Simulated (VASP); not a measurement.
K, 1 atom in the cell. Symmetry: Pm-3m, No. 221, cubic system. Conventional cell: a = 2.867 Å, b = 2.867 Å, c = 2.867 Å, α = 90.00°, β = 90.00°, γ = 90.00°. K (site symmetry m-3m) has 6 K at 2.87 Å within 3.8 Å. This isn't the form of K at room conditions, which is bcc.

```yaml
Program: VASP 6.6.1
Task: single point
Functional: PBEsol
Potentials_or_basis: VASP PAW PBE potentials, release 64 (K_sv)
Cutoff: 520 eV
k_mesh: 10 × 10 × 10
Occupations: methfessel-paxton, width 0.05 eV
Spin: no spin polarisation
Dipole_correction: no
Further_INCAR_settings: ALGO = Normal; EDIFF = 1e-06; NBANDS = 10
```

Potentials or basis: VASP PAW PBE potentials, release 64 (K_sv).

Launch:

```console
$ cat potpaw_PBE.64/K_sv/POTCAR > POTCAR
$ mpirun -np 1 vasp_std > vasp.out
```

Hardware: 1 thread of Intel Xeon 8481C (shared host).

Q: Estimate the wall time of this run.

A: It took 6.7 s on 1 thread of Intel Xeon 8481C, on a shared host, peak memory 0.14 GiB. Counts: scf iterations 11, k points 56.
